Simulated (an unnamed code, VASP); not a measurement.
Two plane-wave programs on MgO

```
Mg O
1.0
     3.45103    0.00000    0.00000
    -1.72551    2.98868    0.00000
     0.00000    0.00000    4.13766
Mg O
2 2
Direct
  0.66667 0.33333 0.75000
  0.33333 0.66667 0.25000
  0.66667 0.33333 0.25000
  0.33333 0.66667 0.75000
```

Alike in both runs: functional LDA; k mesh 6 × 6 × 6; no spin polarisation.

The unnamed code relaxed the structure, and its values are those at the end. VASP's run is a single point on that final structure, the one shown.

|  | VASP | unnamed code |
| --- | --- | --- |
| version | VASP 6.6.1 | unnamed code |
| potentials or method | VASP PAW LDA potentials, release 64 (Mg, O) | scalar-relativistic, plane waves, PAW |
| plane-wave cutoff (eV) | 600 | 420 |
| occupations | gaussian, width 0.01 eV | fixed |
| valence electrons in the cell | 16 | 32 |

|  | VASP | unnamed code | unnamed code less VASP |
| --- | --- | --- | --- |
| gap on the k mesh at the Fermi level (eV) | 3.49 | 3.49 | +0.003 |
| least direct gap on the mesh (eV) | 3.49 | 3.49 | +0.003 |
| pressure (GPa) | -2.0 | 0.0 | +1.96 |

LDA's correlation is that of Perdew and Zunger in VASP and of Perdew and Wang (1992) in the unnamed code. VASP's potentials hold 16 valence electrons a cell and the unnamed code's 32, so a difference there can come from the potentials and not from the codes.

Time and hardware:

|  | unnamed code | VASP |
| --- | --- | --- |
| wall time | 2.5 s | not given |
| run on | 1 thread | 1 core |
| processor | Intel Xeon Platinum 8488C (Sapphire Rapids) | Intel Xeon 8259CL |
| launch command | `dft run input.yaml --threads 1 --pin off --max-ram 3072MiB --backend cpu --events-out ev --progress --plain --runs-dir out` | `mpirun -np 1 vasp_std > vasp.out` |

Each time is that of a single run on a shared host, so it is rough. The unnamed code's time covers its whole relaxation, of 3 steps. The unnamed code was a development build.
